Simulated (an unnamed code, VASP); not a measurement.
# One calculation of KZnF3, two programs

File POSCAR:

```
KZnF3
1.0
    4.1125251740      0.0000000000      0.0000000000
    0.0000000000      4.1125251740      0.0000000000
    0.0000000000      0.0000000000      4.1125251740
K Zn F
1 1 3
Direct
    0.0000000000      0.0000000000      0.0000000000
    0.5000000000      0.5000000000      0.5000000000
    0.5000000000      0.5000000000      0.0000000000
    0.0000000000      0.5000000000      0.5000000000
    0.5000000000      0.0000000000      0.5000000000
```

INCAR.step1

```
PREC = Accurate
ENCUT = 520
EDIFF = 1E-5
ISMEAR = 0
SIGMA = 0.01
LREAL = F
LASPH = T
NELM = 120
ALGO = Normal
ISIF = 2
LWAVE = T
GGA = PE
NBANDS = 29
GGA_COMPAT = F
```

The input INCAR.step2:

```
PREC = Accurate
ENCUT = 520
EDIFF = 1E-6
ISMEAR = 0
SIGMA = 0.01
LREAL = F
LASPH = T
NELM = 120
ALGO = Normal
ISIF = 2
LWAVE = F
LCHARG = T
GGA = PE
LHFCALC = T
HFSCREEN = 0.2079
PRECFOCK = Normal
LELF = T
LVHAR = T
ISTART = 1
NBANDS = 29
GGA_COMPAT = F
```

Contents of KPOINTS:

```
regular mesh
0
Gamma
  4 4 4
```

Input for the unnamed code:

```yaml
crystal:
  lattice:
    - [4.112525174, 0.0, 0.0]
    - [0.0, 4.112525174, 0.0]
    - [0.0, 0.0, 4.112525174]
  atoms:
    - { symbol: K, position: [0.0, 0.0, 0.0] }
    - { symbol: Zn, position: [0.5, 0.5, 0.5] }
    - { symbol: F, position: [0.5, 0.5, 0.0] }
    - { symbol: F, position: [0.0, 0.5, 0.5] }
    - { symbol: F, position: [0.5, 0.0, 0.5] }
kpoints:
  mp_grid: { grid: [4, 4, 4] }
  band_path:
    path: [[0.0, 0.0, 0.0], [0.0, 0.5, 0.0], [0.5, 0.5, 0.0], [0.5, 0.5, 0.5]]
    npoints: 1
hamiltonian:
  xc: hse06
scf:
  occupations: { method: fixed }
  n_extra_bands: 5
output:
  forces: true
  stress: true
  eigenvalues: true
  write_density: true
  write_potential: true
  elf: true
  volumetric_format: npy
```

Change from the starting cell: hydrostatic strain +1.6%.

Alike in both runs: task single point; functional HSE06; k mesh 4 × 4 × 4; no spin polarisation.

|  | VASP | unnamed code |
| --- | --- | --- |
| version | VASP 6.6.1 | unnamed code |
| potentials or method | VASP PAW PBE potentials, release 64 (K_sv, Zn, F) | plane waves, PAW |
| plane-wave cutoff (eV) | 520 | 420 |
| occupations | gaussian, width 0.01 eV | fixed |
| valence electrons in the cell | 42 | 42 |

|  | VASP | unnamed code | unnamed code less VASP |
| --- | --- | --- | --- |
| gap on the k mesh at the Fermi level (eV) | 6.08 | 6.19 | +0.110 |
| pressure (GPa) | -1.3 | -1.8 | -0.43 |

The unnamed code's warnings: stress exchange threshold loose, stress scf threshold loose.

How long it took:

|  | unnamed code | VASP |
| --- | --- | --- |
| wall time | 18 s | not given |
| run on | 4 threads | 1 core |
| processor | Arm Neoverse V2 | AMD EPYC 9R14 (Zen 4) |
| launch command | `dft run input.yaml --threads 4 --pin off --max-ram 4608MiB --backend cpu --events-out ev --progress --plain --runs-dir out` | `mpirun -np 1 vasp_std > vasp.out` |

Each time is that of a single run on a shared host, so it is rough. A run may also have computed things that aren't shown. The unnamed code was a development build. These times show the scale of the cost.
